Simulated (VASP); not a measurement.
Write the native input for VASP 6.6.1 that does the following.

```
Task                   : single point
Functional             : PBE
Potentials or basis    : VASP PAW PBE potentials, release 64 (Te, Mo_sv)
Cutoff                 : 520 eV
k mesh                 : 6 × 6 × 2
Occupations            : gaussian, width 0.05 eV
Spin                   : collinear spin
Starting moments       : [0.0, 0.0, 0.0, 0.0, 2.0, -2.0] μB
Hubbard terms          : Mo d U = 4.0 eV
Dipole correction      : no
Further INCAR settings : ALGO = Normal; EDIFF = 1e-06; NBANDS = 39
```

The structure of Te2Mo lies in POSCAR:

```
Te2Mo
1.0
    3.5181997400      0.0000000000      0.0000000000
   -1.7590998700      3.0468503500      0.0000000000
    0.0000000000      0.0000000000     13.9735999500
Te Mo
4 2
Direct
    0.3333333333      0.6666666667      0.6210000000
    0.6666666667      0.3333333333      0.1210000000
    0.3333333333      0.6666666667      0.8790000000
    0.6666666667      0.3333333333      0.3790000000
    0.3333333333      0.6666666667      0.2500000000
    0.6666666667      0.3333333333      0.7500000000
```

These files were run (other wordings do the same):

INCAR

```
SYSTEM = Te2Mo
  ALGO = Normal
  EDIFF = 1E-6
  ENCUT = 520
  GGA = PE
  ISIF = 2
  ISMEAR = 0
  ISPIN = 2
  LASPH = .TRUE.
  LCHARG = .FALSE.
  LDAU = .TRUE.
  LDAUJ = 0 0
  LDAUL = -1 2
  LDAUPRINT = 1
  LDAUTYPE = 2
  LDAUU = 0 4
  LMAXMIX = 4
  LORBIT = 11
  LREAL = .FALSE.
  LWAVE = .FALSE.
  MAGMOM = 0 0 0 0 2 -2
  NBANDS = 39
  NELM = 150
  PREC = Accurate
  SIGMA = 0.05
```

KPOINTS

```
k-points
0
G
  6 6 2
  0 0 0
```

Potentials or basis: VASP PAW PBE potentials, release 64 (Te, Mo_sv).

Run with:

```console
$ cat potpaw_PBE.64/Te/POTCAR potpaw_PBE.64/Mo_sv/POTCAR > POTCAR
$ mpirun -np 1 vasp_std > vasp.out
```

Results of the run:

* Pressure: 4.3 GPa
* Largest force: 0.401 eV/Å
* Band gap on the k mesh: 0.80 eV (least direct gap 1.05 eV)
* Net moment: 0.00 μB per cell
* Valence electrons inside the program's atomic spheres: Te 3.44; Mo 12.32

Caveat: the cell stands under pressure; spin-orbit coupling is left out, which moves the levels of the heavy elements; this functional lacks dispersion, which binds layers or chains, so the pressure and a relaxed spacing across them are unreliable; the U is typed as a test and isn't derived for this compound.

Wall time 3.9 min on 1 thread of Intel Xeon 8481C, with other jobs on the host, peak memory 0.41 GiB.
